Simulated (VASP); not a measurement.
# ScPb (P1) in VASP: relaxation of cell and atoms with PBE

Aim: the relaxation of cell and atoms of ScPb with PBE.

Everything below comes from runs of VASP 6.6.1. Logs are shortened: lines on timing, memory, paths and dates and some standing lists are left out, and cuts for length are marked.

## (1) The cell of the first run

The typed cell holds 2 atoms: a = 3.527 Å, b = 3.830 Å, c = 3.626 Å, α = 88.66°, β = 89.36°, γ = 89.57°.

## (2) Relaxation of cell and atoms, PBE

INCAR

```
SYSTEM = ScPb
  ALGO = Normal
  EDIFF = 1E-7
  EDIFFG = -0.01
  ENCUT = 600
  GGA = PE
  IBRION = 2
  ISIF = 3
  ISMEAR = 0
  LASPH = .True.
  LCHARG = .False.
  LREAL = .False.
  LWAVE = .False.
  NELM = 100
  NSW = 80
  PREC = Accurate
  SIGMA = 0.0649
```

KPOINTS

```
Automatic mesh
0
Gamma
  5 5 5
  0.5 0 0
```

POSCAR

```
ScPb
1.0
    3.5268424000      0.0137927700      0.0197346100
    0.0137927700      3.8296447200      0.0434510800
    0.0197346100      0.0434510800      3.6259914900
Pb Sc
1 1
Direct
    0.0725350000      0.8983830000      0.0418890000
    0.5024890000      0.4326470000      0.5112830000
```

Potentials or basis: VASP PAW PBE potentials, release 64 (Pb_d, Sc_sv).

The run is started by

```console
$ cat potpaw_PBE.64/Pb_d/POTCAR potpaw_PBE.64/Sc_sv/POTCAR > POTCAR
$ mpirun -np 1 vasp_std > vasp.out
```

OUTCAR:

```text
SYSTEM = ScPb
   EDIFF = 1E-7
   EDIFFG = -0.01
   ENCUT = 600
   GGA = PE
   IBRION = 2
   ISIF = 3
   ISMEAR = 0
   LASPH = .True.
   LREAL = .False.
   NELM = 100
   NSW = 80
   PREC = Accurate

 ion  position               nearest neighbor table
   1  0.073  0.898  0.042-   2 2.87   2 3.04   2 3.11   2 3.16   2 3.16   2 3.34   2 3.35   2 3.43

   2  0.502  0.433  0.511-   1 2.87   1 3.04   1 3.11   1 3.16   1 3.16   1 3.34   1 3.35   1 3.43

  LATTYP: Found a triclinic cell.
 ALAT       =     3.6263055217
 B/A-ratio  =     1.0561481990
 C/A-ratio  =     0.9725944384
 COS(alpha) =     0.0075751518
 COS(beta)  =     0.0110837338
 COS(gamma) =     0.0233451350

  Lattice vectors:

 A1 = (  -0.0197346100,  -0.0434510800,  -3.6259914900)
 A2 = (  -0.0137927700,  -3.8296447200,  -0.0434510800)
 A3 = (  -3.5268424000,  -0.0137927700,  -0.0197346100)

Analysis of symmetry for initial positions (statically):
=====================================================================
 Subroutine PRICEL returns:
 Original cell was already a primitive cell.

 Routine SETGRP: Setting up the symmetry group for a
 triclinic supercell.

 Subroutine GETGRP returns: Found  1 space group operations
 (whereof  1 operations were pure point group operations)
 out of a pool of  2 trial point group operations.

The static configuration has the point symmetry C_1 .

Analysis of symmetry for dynamics (positions and initial velocities):
=====================================================================
 Subroutine PRICEL returns:
 Original cell was already a primitive cell.

 Routine SETGRP: Setting up the symmetry group for a
 triclinic supercell.

 Subroutine GETGRP returns: Found  1 space group operations
 (whereof  1 operations were pure point group operations)
 out of a pool of  2 trial point group operations.

The dynamic configuration has the point symmetry C_1 .

 Subroutine INISYM returns: Found  1 space group operations
 (whereof  1 operations are pure point group operations),
 and found     1 'primitive' translations

----------------------------------------------------------------------------------------

                                     Primitive cell

  volume of cell :      48.9658

  direct lattice vectors                    reciprocal lattice vectors
[... 109 lines left out ...]
  Fermi-wavevector in a.u.,A,eV,Ry     =   1.308450  2.472612 23.293737  1.712041
  Thomas-Fermi vector in A             =   2.439116
   LORBIT       =      0    0 simple, 1 ext, 2 COOP (PROOUT), +10 PAW based schemes
   GGA     = PE    functional components
   LHFCALC =     F    Hartree Fock is set to
   AEXX    =    0.0000 exact exchange contribution
   IVDW    =     0    specifies the selected vdW correction
   LEPSILON=     F    determine dielectric tensor
   LRPA    =     F    only Hartree local field effects (RPA)
 conjugate gradient relaxation of ions
 non-spin polarized calculation
 Gauss-broadening in eV      SIGMA  =   0.06
  energy-cutoff  :      600.00
  volume of cell :       48.97
 maximum number of plane-waves:      1652
   NGX = 15   NGY = 15   NGZ = 15

--------------------------------------- Ionic step        1  -------------------------------------------

 number of electron      25.0000000 magnetization

 Free energy of the ion-electron system (eV)
  ---------------------------------------------------
  ext. energy  EPLUGINS =         0.00000000
  ---------------------------------------------------
  free energy    TOTEN  =       -10.21721171 eV

  energy without entropy =      -10.21237225  energy(sigma->0) =      -10.21479198

------------------------ aborting loop because EDIFF is reached ----------------------------------------

  FORCE on cell =-STRESS in cart. coord.  units (eV):
  Direction    XX          YY          ZZ          XY          YZ          ZX
  --------------------------------------------------------------------------------------
  -------------------------------------------------------------------------------------
  Total        0.0864422      1.4595897      1.4555923     -0.2947281     -0.2566431      0.3309603
  in kB        2.8284147     47.7582307     47.6274370     -9.6435966     -8.3974417     10.8291243
  external PRESSURE =      32.7380275 kB  Pullay stress =       0.0000000 kB
[... 89 lines left out ...]
  FREE ENERGIE OF THE ION-ELECTRON SYSTEM (eV)
  ---------------------------------------------------
  free  energy   TOTEN  =       -10.3186727801 eV

  energy  without entropy=      -10.3126881689  energy(sigma->0) =      -10.31568047

[... ionic steps 4 to 41 ...]

--------------------------------------- Ionic step       42  -------------------------------------------

 number of electron      24.9999999 magnetization

------------------------ aborting loop because EDIFF is reached ----------------------------------------
[... 67 lines left out ...]
--------------------------------------- Ionic step       44  -------------------------------------------

 number of electron      24.9999999 magnetization

 Free energy of the ion-electron system (eV)
  ---------------------------------------------------
  ext. energy  EPLUGINS =         0.00000000
  ---------------------------------------------------
  free energy    TOTEN  =       -10.49145850 eV

  energy without entropy =      -10.48785167  energy(sigma->0) =      -10.48965509

 E-fermi :   6.4351     XC(G=0): -10.3583

 val. band max:        6.4261352931   @ k =   0.1000   0.4000   0.4000
 cond. band min:       6.4402903589   @ k =  -0.1000   0.2000  -0.0000
 fundamental gap:      0.0141550658
 Fermi energy:         6.4351356297

 k-point     1 :       0.1000   -0.0000   -0.0000
  band No.  band energies     occupation
      1     -43.6155      2.00000
      2     -22.2935      2.00000
      3     -22.2118      2.00000
      4     -22.1721      2.00000
      5     -10.3632      2.00000
      6     -10.2625      2.00000
[... 433 lines left out ...]
      3     -22.2294      2.00000
      4     -22.1747      2.00000
      5     -10.3381      2.00000
      6     -10.2099      2.00000
[... 8 lines left out ...]
     15       7.9452      0.00000
     16       8.5335      0.00000

 [... further k-points ...]

------------------------ aborting loop because EDIFF is reached ----------------------------------------

  FORCE on cell =-STRESS in cart. coord.  units (eV):
  Direction    XX          YY          ZZ          XY          YZ          ZX
  --------------------------------------------------------------------------------------
  -------------------------------------------------------------------------------------
  Total        0.0045161     -0.0064331      0.0138287      0.0054181      0.0029133     -0.0147646
  in kB        0.1419499     -0.2022032      0.4346627      0.1703025      0.0915701     -0.4640781
  external PRESSURE =       0.1248031 kB  Pullay stress =       0.0000000 kB
[... 17 lines left out ...]
  FREE ENERGIE OF THE ION-ELECTRON SYSTEM (eV)
  ---------------------------------------------------
  free  energy   TOTEN  =       -10.4914585043 eV

  energy  without entropy=      -10.4878516659  energy(sigma->0) =      -10.48965509

 reached required accuracy - stopping structural energy minimisation
```

It took 14 min on 1 thread of AMD EPYC 9R45 (Zen 5), shared host; peak memory 0.19 GiB.

Results:

```yaml
Free_energy: -10.4915 eV
Relaxed_volume: 25.49 Å³/atom
Relaxed_cell: a = 3.474 Å, b = 4.108 Å, c = 3.728 Å, α = 99.11°, β = 78.92°, γ = 100.03°
Space_group_after_relaxing_to_0.1_Å: P-1 (No. 2)
Energy_gained_by_relaxing: 137.1 meV/atom
Ionic_steps: 44
Pressure_after_relaxing: 0.0 GPa
Band_gap_on_the_k_mesh: zero (an odd number of electrons rules out a gap without spin polarisation)
```

Forces in eV/Å, atoms in the order of the input:
```
Pb   0.001  0.000 -0.002
Sc  -0.001  0.000  0.002
```

Step by step:
| step | energy change (eV) | largest force (eV/Å) | pressure (GPa) | volume (Å³) |
| --- | --- | --- | --- | --- |
| 1 | 0.0000 | 0.9168 | 3.27 | 48.97 |
| 3 | -0.1015 | 0.3424 | -2.20 | 52.97 |
| 5 | -0.1675 | 0.1781 | 0.29 | 50.35 |
| 7 | -0.2129 | 0.1397 | 0.88 | 49.62 |
| 9 | -0.2170 | 0.0521 | -0.95 | 51.05 |
| 11 | -0.2207 | 0.0170 | -0.15 | 50.32 |
| 13 | -0.2239 | 0.0719 | 0.13 | 50.05 |
| 15 | -0.2266 | 0.1161 | 0.36 | 49.90 |
| 17 | -0.2306 | 0.1158 | 0.31 | 50.04 |
| 19 | -0.2271 | 0.1131 | 0.63 | 50.48 |
| 21 | -0.2373 | 0.1085 | 0.32 | 50.38 |
| 23 | -0.2422 | 0.0410 | -0.12 | 51.17 |
| 25 | -0.2491 | 0.0552 | -0.06 | 50.92 |
| 27 | -0.2617 | 0.0285 | -0.11 | 50.89 |
| 29 | -0.2633 | 0.0167 | 0.00 | 50.81 |
| 31 | -0.2665 | 0.0219 | 1.35 | 49.91 |
| 33 | -0.2682 | 0.0137 | 0.89 | 50.24 |
| 35 | -0.2721 | 0.0269 | 0.37 | 50.71 |
| 37 | -0.2725 | 0.0335 | 0.16 | 50.91 |
| 39 | -0.2740 | 0.0139 | -0.21 | 51.17 |
| 41 | -0.2742 | 0.0071 | -0.08 | 51.06 |
| 43 | -0.2742 | 0.0041 | 0.02 | 50.97 |
| 44 | -0.2742 | 0.0025 | 0.01 | 50.97 |

Final structure:
```
Pb Sc
1.0
     3.44681   -0.27434    0.33424
    -0.36409    4.07787   -0.33764
     0.34277   -0.25704    3.70286
Pb Sc
1 1
Direct
  0.03747 0.91550 0.02668
  0.53756 0.41553 0.52650
```

Caveat: spin-orbit coupling is left out, which moves the levels of the heavy elements.
